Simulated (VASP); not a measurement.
Wanted: the native input for a VASP 6.6.1 run.

| Item | Value |
| --- | --- |
| Task | electric field gradients |
| Functional | PBE |
| Potentials or basis | VASP PAW PBE potentials, release 64 (Be, Se) |
| Cutoff | 520 eV |
| k mesh | 10 × 10 × 10 |
| Occupations | fermi-dirac, width 0.03 eV |
| Spin | no spin polarisation |
| Dipole correction | no |
| Further INCAR settings | ALGO = Normal; EDIFF = 1e-08; NBANDS = 11 |

The structure of BeSe lies in POSCAR:

```
BeSe
1.0
    0.0000000000      2.5096500000      2.5350000000
    2.5096500000      0.0000000000      2.5350000000
    2.5096500000      2.5096500000      0.0000000000
Be Se
1 1
Direct
    0.0000000000      0.0000000000      0.0000000000
    0.7500000000      0.7500000000      0.7500000000
```

This cell differs from its parent crystal: x and y stretched by -1 %, z held.

These files were run (other wordings do the same):

INCAR

```
PREC = Accurate
ENCUT = 520
EDIFF = 1E-8
ISMEAR = -1
SIGMA = 0.03
LREAL = False
LASPH = True
NELM = 120
ALGO = Normal
ISIF = 2
LWAVE = False
LCHARG = False
GGA = PE
LEFG = True
NBANDS = 11
GGA_COMPAT = False
```

KPOINTS

```
Automatic mesh
0
Gamma
  10 10 10
```

Potentials or basis: VASP PAW PBE potentials, release 64 (Be, Se).

Launch:

```console
$ cat potpaw_PBE.64/Be/POTCAR potpaw_PBE.64/Se/POTCAR > POTCAR
$ mpirun -np 1 vasp_std > vasp.out
```

Results of the run:

```yaml
Pressure: 7.6 GPa
Band_gap_on_the_k_mesh: 2.43 eV (least direct gap 4.83 eV)
Largest_electric_field_gradient_by_atom: Be -0.1; Se +4.3 V/Å²
```

Caveat: the cell differs from its parent crystal (x and y stretched by -1 %, z held); the cell stands under pressure; without QUAD_EFG the Cq values of the log hold for a quadrupole moment of 1 mb, not for the nuclei.

It took 40 s on 1 thread of Intel(R) Xeon(R) 6975P-C (Granite Rapids), with other jobs on the host, peak memory 0.18 GiB.
